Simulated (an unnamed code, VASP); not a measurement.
Sn3P4: VASP beside the unnamed code

Contents of INCAR:

```
ALGO = Normal ; EDIFF = 1E-6
EDIFFG = -0.01 ; ENCUT = 600
GGA = PE ; IBRION = 2
ISIF = 3 ; ISMEAR = 0
LASPH = True ; LCHARG = False
LREAL = False ; LWAVE = False
NELM = 60 ; NSW = 100
PREC = Accurate ; SIGMA = 0.1
```

KPOINTS

```
k-points
0
Gamma
  8 8 8
```

File POSCAR:

```
Sn3P4
1.0
    5.4520561056      0.0000000000      0.0000000000
    0.0000000000      5.4520561056      0.0000000000
    0.0000000000      0.0000000000      5.4520561056
Sn P
3 4
Direct
    0.5000000000      0.0000000000      0.0000000000
    0.0000000000      0.5000000000      0.0000000000
    0.0000000000      0.0000000000      0.5000000000
    0.0000000000      0.5000000000      0.5000000000
    0.5000000000      0.0000000000      0.5000000000
    0.5000000000      0.5000000000      0.0000000000
    0.0000000000      0.0000000000      0.0000000000
```

Input for the unnamed code:

```yaml
crystal:
  lattice:
    - [5.4520561056, 0.0, 0.0]
    - [0.0, 5.4520561056, 0.0]
    - [0.0, 0.0, 5.4520561056]
  atoms:
    - { symbol: Sn, position: [0.5, 0.0, 0.0] }
    - { symbol: Sn, position: [0.0, 0.5, 0.0] }
    - { symbol: Sn, position: [0.0, 0.0, 0.5] }
    - { symbol: P, position: [0.0, 0.5, 0.5] }
    - { symbol: P, position: [0.5, 0.0, 0.5] }
    - { symbol: P, position: [0.5, 0.5, 0.0] }
    - { symbol: P, position: [0.0, 0.0, 0.0] }
basis:
  ecutwfc: 420
kpoints:
  mp_grid: { grid: [8, 8, 8] }
hamiltonian:
  xc: pbe
scf:
  occupations: { method: gaussian, width: 0.1 }
output:
  forces: true
  stress: true
  eigenvalues: true
  write_density: true
  write_potential: true
  elf: true
  volumetric_format: npy
relax:
  adjacent_minimum: "off"
  f_tol: 0.01
  max_steps: 80
  cell: { stress_tol: 0.05 }
```

Change from the starting cell: ordered vacancies on the cation sites of rock salt (Pm-3m, No. 221).

Alike in both runs: task relaxation of cell and atoms; functional PBE; k mesh 8 × 8 × 8; occupations gaussian, width 0.1 eV; no spin polarisation.

|  | VASP | unnamed code |
| --- | --- | --- |
| version | VASP 6.6.1 | unnamed code |
| potentials or method | VASP PAW PBE potentials, release 64 (Sn_d, P) | scalar-relativistic, plane waves, PAW |
| plane-wave cutoff (eV) | 600 | 420 |
| valence electrons in the cell | 62 | 62 |

```tsv
	VASP	unnamed code	unnamed code less VASP
gap on the k mesh at the Fermi level, each at its own relaxed structure (eV)	none	none	-
relaxed volume (Å³/atom)	23.10	23.11	+0.006
relaxed length of the cell vector where the two differ most in proportion (Å)	5.448	5.449	+0.0004
```

A gap of «none» marks a metal or a gap that the smearing closes.

Run times:

- unnamed code: 43 s of wall time on 1 thread of an Arm Neoverse V2, started by `dft run input.yaml --threads 1 --pin off --max-ram 2048MiB --backend cpu --events-out ev --progress --plain --runs-dir out`.

Each run was timed once on a shared host, so it is rough. The unnamed code's time covers its whole relaxation, of 3 steps. The unnamed code was a development build.
